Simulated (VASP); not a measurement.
# HC3 in VASP: a series of runs

HC3 is run at these levels: LDA; tasks: single point.

All numbers are computed with VASP 6.6.1; they aren't measurements. Logs are shortened: lines on timing, memory, paths and dates and some standing lists are left out, and cuts for length are marked.

## 1. The cell of the first run

The cell holds a slab with vacuum, 8 atoms: a = 4.268 Å, b = 4.268 Å, c = 20.000 Å, α = 90.00°, β = 90.00°, γ = 120.00°.

## 2. Single point, LDA

INCAR

```
SYSTEM = HC3
PREC = Accurate
ENCUT = 520
EDIFF = 1E-6
ISMEAR = 0
SIGMA = 0.05
LREAL = .FALSE.
LASPH = .TRUE.
NELM = 120
ALGO = Normal
ISIF = 2
LWAVE = .FALSE.
LCHARG = .FALSE.
GGA = CA
NBANDS = 23
GGA_COMPAT = .FALSE.
NELMDL = -8
```

KPOINTS

```
regular mesh
0
G
  7 7 1
  0 0 0
```

POSCAR

```
HC3
1.0
    3.6960000000     -2.1338865949      0.0000000000
    0.0000000000      4.2677731898      0.0000000000
    0.0000000000      0.0000000000     20.0000000000
C H
6 2
Direct
    0.0000000000      0.0000000000      0.3000000000
    0.3333333333      0.3333333333      0.3000000000
    0.6666666667      0.3333333334      0.3000000000
    0.0000000000      0.6666666667      0.3000000000
    0.3333333333      0.6666666667      0.3000000000
    0.6666666667      0.0000000000      0.3000000000
    0.0000000000      0.4233131184      0.4338213987
    0.0000000000      0.2433535483      0.4338213987
```

Potentials or basis: VASP PAW LDA potentials, release 64 (C, H).

Run with:

```bash
> cat potpaw_LDA.64/C/POTCAR potpaw_LDA.64/H/POTCAR > POTCAR
> mpirun -np 1 vasp_std > vasp.out
```

OUTCAR:

```text
SYSTEM = HC3
   PREC = Accurate
   ENCUT = 520
   EDIFF = 1E-6
   ISMEAR = 0
   LREAL = .FALSE.
   LASPH = .TRUE.
   NELM = 120
   ISIF = 2
   GGA = CA
   NELMDL = -8

 ion  position               nearest neighbor table
   1  0.000  0.000  0.300-   4 1.42   2 1.42   6 1.42
   2  0.333  0.333  0.300-   1 1.42   3 1.42   5 1.42
   3  0.667  0.333  0.300-   4 1.42   2 1.42   6 1.42
   4  0.000  0.667  0.300-   1 1.42   5 1.42   3 1.42
   5  0.333  0.667  0.300-   4 1.42   6 1.42   2 1.42
   6  0.667  0.000  0.300-   1 1.42   5 1.42   3 1.42
   7  0.000  0.423  0.434-   8 0.77
   8  0.000  0.243  0.434-   7 0.77

  LATTYP: Found a hexagonal cell.
 ALAT       =     4.2677731898
 C/A-ratio  =     4.6862846525

  Lattice vectors:

 A1 = (   3.6960000000,  -2.1338865949,   0.0000000000)
 A2 = (   0.0000000000,   4.2677731898,   0.0000000000)
 A3 = (   0.0000000000,   0.0000000000,  20.0000000000)

Analysis of symmetry for initial positions (statically):
=====================================================================
 Subroutine PRICEL returns:
 Original cell was already a primitive cell.

 Routine SETGRP: Setting up the symmetry group for a
 hexagonal supercell.

 Subroutine GETGRP returns: Found  4 space group operations
 (whereof  2 operations were pure point group operations)
 out of a pool of 24 trial point group operations.

The static configuration has the point symmetry C_1h.
 The point group associated with its full space group is C_2v.

Analysis of symmetry for dynamics (positions and initial velocities):
=====================================================================
 Subroutine PRICEL returns:
 Original cell was already a primitive cell.

 Routine SETGRP: Setting up the symmetry group for a
 hexagonal supercell.

 Subroutine GETGRP returns: Found  4 space group operations
 (whereof  2 operations were pure point group operations)
 out of a pool of 24 trial point group operations.

The dynamic configuration has the point symmetry C_1h.
 The point group associated with its full space group is C_2v.

 Subroutine INISYM returns: Found  4 space group operations
 (whereof  2 operations are pure point group operations),
 and found     1 'primitive' translations

----------------------------------------------------------------------------------------

                                     Primitive cell

  volume of cell :     315.4738

  direct lattice vectors                    reciprocal lattice vectors
     3.696000000 -2.133886595  0.000000000     0.270562771  0.000000000  0.000000000
     0.000000000  4.267773190  0.000000000     0.135281385  0.234314233  0.000000000
     0.000000000  0.000000000 20.000000000     0.000000000  0.000000000  0.050000000

  length of vectors
     4.267773190  4.267773190 20.000000000     0.270562771  0.270562771  0.050000000

  position of ions in fractional coordinates (direct lattice)
     0.000000000  0.000000000  0.300000000
     0.333333333  0.333333333  0.300000000
     0.666666667  0.333333333  0.300000000
     0.000000000  0.666666667  0.300000000
     0.333333333  0.666666667  0.300000000
     0.666666667  0.000000000  0.300000000
     0.000000000  0.423313118  0.433821399
     0.000000000  0.243353548  0.433821399

  ion indices of the primitive-cell ions
   primitive index   ion index
                 1           1
                 2           2
                 3           3
                 4           4
                 5           5
                 6           6
                 7           7
                 8           8

----------------------------------------------------------------------------------------

 KPOINTS: regular mesh

Automatic generation of k-mesh.
 Grid dimensions read from file:
 generate k-points for:    7    7    1

 Generating k-lattice:

  Cartesian coordinates                     Fractional coordinates (reciprocal lattice)
     0.038651824  0.000000000  0.000000000     0.142857143  0.000000000  0.000000000
     0.019325912  0.033473462  0.000000000     0.000000000  0.142857143  0.000000000
     0.000000000  0.000000000  0.050000000     0.000000000  0.000000000  1.000000000

  Length of vectors
     0.038651824  0.038651824  0.050000000

  Shift w.r.t. Gamma in fractional coordinates (k-lattice)
     0.000000000  0.000000000  0.000000000

 Subroutine IBZKPT returns following result:
 ===========================================

 Found     16 irreducible k-points:

 Following reciprocal coordinates:
            Coordinates               Weight
  0.000000  0.000000  0.000000      1.000000
  0.142857  0.000000  0.000000      2.000000
  0.000000  0.142857  0.000000      4.000000
  0.285714  0.000000  0.000000      2.000000
  0.000000  0.285714  0.000000      4.000000
  0.428571  0.000000  0.000000      2.000000
[... 8 lines left out ...]
  0.285714  0.285714  0.000000      4.000000
 -0.285714 -0.428571  0.000000      2.000000
   k-points           NKPTS =     16   k-points in BZ     NKDIM =     16   number of bands    NBANDS=     23
   number of dos      NEDOS =    301   number of ions     NIONS =      8
   total plane-waves  NPLWV = 153600
   dimension x,y,z NGX =    32 NGY =   32 NGZ =  150
   dimension x,y,z NGXF=    64 NGYF=   64 NGZF=  300
   ions per type =               6   2
   NGX,Y,Z   is equivalent  to a cutoff of  12.47, 12.47, 12.47 a.u.
   NGXF,Y,Z  is equivalent  to a cutoff of  24.93, 24.93, 24.94 a.u.
 SYSTEM =  HC3
   PREC   = accura    normal or accurate (medium, high low for compatibility)
   ISTART =      0    job   : 0-new  1-cont  2-samecut
   ICHARG =      2    charge: 1-file 2-atom 10-const
   ISPIN  =      1    spin polarized calculation?
   LNONCOLLINEAR =      F non collinear calculations
   LSORBIT =      F    spin-orbit coupling
   LASPH  =      T    aspherical Exc in radial PAW
   ENCUT  =  520.0 eV  38.22 Ry    6.18 a.u.   7.94  7.94 37.19*2*pi/ulx,y,z
   NELM   =    120;   NELMIN=  2; NELMDL= -8     # of ELM steps
   EDIFF  = 0.1E-05   stopping-criterion for ELM
   LREAL  =      F    real-space projection
   EDIFFG = 0.1E-04   stopping-criterion for IOM
   NSW    =      0    number of steps for IOM
   IBRION =     -1    ionic relax: 0-MD 1-quasi-New 2-CG
   NFREE  =      0    steps in history (QN), initial steepest desc. (CG)
   ISIF   =      2    stress and relaxation
   ISYM   =      2    0-nonsym 1-usesym 2-fastsym
   POTIM  = 0.5000    time-step for ionic-motion
   TEBEG  =    0.0;   TEEND  =   0.0 temperature during run
   PSTRESS=    0.0 pullay stress
   NELECT =      26.0000    total number of electrons
   NUPDOWN=      -1.0000    fix difference up-down
   EMIN   =  10.00;   EMAX   =-10.00  energy-range for DOS
   EFERMI =   0.00;   METHOD = LEGACY
   ISMEAR =     0;   SIGMA  =   0.05  broadening in eV -4-tet -1-fermi 0-gaus
   EFERMI_NEDOS =   21; number of points for ismear=-14 and -15
   IALGO  =     38    algorithm
   IMIX   =      4    mixing-type and parameters
     AMIX     =   0.40;   BMIX     =  1.00
     AMIX_MAG =   1.60;   BMIX_MAG =  1.00
  volume/ion in A,a.u.               =      39.43       266.12
  Fermi-wavevector in a.u.,A,eV,Ry     =   0.712434  1.346306  6.905810  0.507563
  Thomas-Fermi vector in A             =   1.799809
   LORBIT       =      0    0 simple, 1 ext, 2 COOP (PROOUT), +10 PAW based schemes
   GGA     = CA    functional components
   LHFCALC =     F    Hartree Fock is set to
   AEXX    =    0.0000 exact exchange contribution
   IVDW    =     0    specifies the selected vdW correction
   LEPSILON=     F    determine dielectric tensor
   LRPA    =     F    only Hartree local field effects (RPA)
 non-spin polarized calculation
 Gauss-broadening in eV      SIGMA  =   0.05
  energy-cutoff  :      520.00
  volume of cell :      315.47
 maximum number of plane-waves:      8528
   NGX = 15   NGY = 15   NGZ = 75

 number of electron      26.0000000 magnetization

 Free energy of the ion-electron system (eV)
  ---------------------------------------------------
  ext. energy  EPLUGINS =         0.00000000
  ---------------------------------------------------
  free energy    TOTEN  =       -67.27652537 eV

  energy without entropy =      -67.27436892  energy(sigma->0) =      -67.27544714

 E-fermi :  -2.9618     XC(G=0):  -2.6668

 val. band max:       -2.9835041824   @ k =   0.0000   0.0000   0.0000
 cond. band min:      -2.9610112690   @ k =   0.0000   0.0000   0.0000
 fundamental gap:      0.0224929133
 Fermi energy:        -2.9617737843

 k-point     1 :       0.0000    0.0000    0.0000
  band No.  band energies     occupation
      1     -22.2631      2.00000
      2     -15.3381      2.00000
      3     -15.3373      2.00000
      4     -15.3333      2.00000
      5     -15.3325      2.00000
      6     -13.5513      2.00000
[... 15 lines left out ...]
     22       4.8222      0.00000
     23       5.0962      0.00000

 k-point     2 :       0.1429    0.0000    0.0000
  band No.  band energies     occupation
      1     -22.1031      2.00000
      2     -16.7919      2.00000
      3     -16.1402      2.00000
      4     -15.3262      2.00000
      5     -14.2710      2.00000
      6     -12.8311      2.00000
[... 15 lines left out ...]
     22       4.6211      0.00000
     23       5.2458      0.00000

 k-point     3 :       0.0000    0.1429    0.0000
  band No.  band energies     occupation
      1     -22.1031      2.00000
      2     -16.7919      2.00000
      3     -16.1401      2.00000
      4     -15.3262      2.00000
      5     -14.2710      2.00000
      6     -12.8310      2.00000
[... 15 lines left out ...]
     22       4.9099      0.00000
     23       5.4354      0.00000
[... 287 lines left out ...]
 k-point    15 :       0.2857    0.2857    0.0000
  band No.  band energies     occupation
      1     -20.3630      2.00000
      2     -19.2795      2.00000
      3     -19.2780      2.00000
      4     -13.0609      2.00000
      5     -13.0577      2.00000
      6     -11.2237      2.00000
[... 15 lines left out ...]
     22       4.8835      0.00000
     23       4.9314      0.00000

 k-point    16 :      -0.2857   -0.4286    0.0000
  band No.  band energies     occupation
      1     -20.3630      2.00000
      2     -19.2790      2.00000
      3     -19.2786      2.00000
      4     -13.0610      2.00000
      5     -13.0575      2.00000
      6     -11.2237      2.00000
[... 15 lines left out ...]
     22       4.8534      0.00000
     23       4.9516      0.00000

------------------------ aborting loop because EDIFF is reached ----------------------------------------

  FORCE on cell =-STRESS in cart. coord.  units (eV):
  Direction    XX          YY          ZZ          XY          YZ          ZX
  --------------------------------------------------------------------------------------
  -------------------------------------------------------------------------------------
  Total       -2.9447251     -2.8573037     -0.0722665      0.0000000      0.0000000      0.0000000
  in kB      -14.9551939    -14.5112125     -0.3670154      0.0000000      0.0000000      0.0000000
  external PRESSURE =      -9.9444739 kB  Pullay stress =       0.0000000 kB

 VOLUME and BASIS-vectors are now :
 -----------------------------------------------------------------------------
  energy-cutoff  :      520.00
  volume of cell :      315.47
      direct lattice vectors                 reciprocal lattice vectors
     3.696000000 -2.133886595  0.000000000     0.270562771  0.000000000  0.000000000
     0.000000000  4.267773190  0.000000000     0.135281385  0.234314233  0.000000000
     0.000000000  0.000000000 20.000000000     0.000000000  0.000000000  0.050000000

 POSITION                                       TOTAL-FORCE (eV/Angst)
 -----------------------------------------------------------------------------------
      0.00000      0.00000      6.00000         0.000000      0.074869      0.010812
      1.23200      0.71130      6.00000        -0.041530      0.014550     -0.004902
      2.46400      0.00000      6.00000         0.041530     -0.014550     -0.004902
      0.00000      2.84518      6.00000         0.000000     -0.074869      0.010812
      1.23200      2.13389      6.00000        -0.041530     -0.014550     -0.004902
      2.46400     -1.42259      6.00000         0.041530      0.014550     -0.004902
      0.00000      1.80660      8.67643         0.000000      0.015494     -0.001009
      0.00000      1.03858      8.67643         0.000000     -0.015494     -0.001009
 -----------------------------------------------------------------------------------
    total drift:                                0.000000      0.000000      0.000161

  FREE ENERGIE OF THE ION-ELECTRON SYSTEM (eV)
  ---------------------------------------------------
  free  energy   TOTEN  =       -67.2765253676 eV

  energy  without entropy=      -67.2743689190  energy(sigma->0) =      -67.27544714
```

It took 4.5 min on 1 thread of Intel Xeon 8481C, shared host; peak memory 0.34 GiB.

What came out:

```yaml
Free_energy: -67.2765 eV
Largest_force: 0.076 eV/Å
Band_gap_on_the_k_mesh: 0.01 eV
```

Forces on the atoms (eV/Å):
```
C    0.000  0.075  0.011
C   -0.042  0.015 -0.005
C    0.042 -0.015 -0.005
C    0.000 -0.075  0.011
C   -0.042 -0.015 -0.005
C    0.042  0.015 -0.005
H    0.000  0.015 -0.001
H    0.000 -0.015 -0.001
```

Caveat: the smearing spreads over this small gap; there is no dipole correction, which matters where the two faces differ.

## 3. Single point, LDA

INCAR

```
SYSTEM = HC3
  PREC = Accurate
  ENCUT = 520
  EDIFF = 1E-6
  ISMEAR = 0
  SIGMA = 0.05
  LREAL = .FALSE.
  LASPH = .TRUE.
  NELM = 120
  ALGO = Normal
  ISIF = 2
  LWAVE = .FALSE.
  LCHARG = .TRUE.
  LELF = .TRUE.
  LVHAR = .TRUE.
  NBANDS = 23
  GGA_COMPAT = .FALSE.
  NELMDL = -8
```

KPOINTS is that of step 2.

POSCAR

```
HC3
1.0
    3.6960000000     -2.1338865949      0.0000000000
    0.0000000000      4.2677731898      0.0000000000
    0.0000000000      0.0000000000     20.0000000000
C H
6 2
Direct
    0.0000000000      0.0000000000      0.3000000000
    0.3333333333      0.3333333333      0.3000000000
    0.6666666667      0.3333333333      0.3000000000
    0.0000000000      0.6666666667      0.3000000000
    0.3333333333      0.6666666667      0.3000000000
    0.6666666667      0.0000000000      0.3000000000
   -0.0519493258      0.3852826591      0.4337289071
    0.0519493258      0.2813840075      0.4337289071
```

Potentials or basis: VASP PAW LDA potentials, release 64 (C, H).

Run with:

```bash
> cat potpaw_LDA.64/C/POTCAR potpaw_LDA.64/H/POTCAR > POTCAR
> mpirun -np 1 vasp_std > vasp.out
```

It took 3 min on 1 thread of Intel Xeon 8481C, shared host; peak memory 0.34 GiB.

Results (log left out):

- Free energy: -67.2766 eV
- Largest force: 0.065 eV/Å
- Band gap on the k mesh: 0.01 eV

Forces in eV/Å, atoms in the order of the input:
```
C    0.009  0.065  0.005
C   -0.060  0.025  0.005
C    0.060 -0.025  0.005
C   -0.009 -0.065  0.005
C   -0.028 -0.016 -0.010
C    0.028  0.016 -0.010
H   -0.008  0.014 -0.001
H    0.008 -0.014 -0.001
```

Levels at points of the mesh, in eV from the valence-band top:
| k point | band 9 | band 10 | band 11 | band 12 | band 13 | band 14 | band 15 | band 16 | band 17 | band 18 |
| --- | --- | --- | --- | --- | --- | --- | --- | --- | --- | --- |
| (0.00, 0.00, 0.00) | -5.61 | -3.02 | -3.02 | -0.02 | 0.00 | 0.01 | 0.01 | 3.80 | 4.40 | 4.93 |

Caveat: the smearing spreads over this small gap; there is no dipole correction, which matters where the two faces differ.
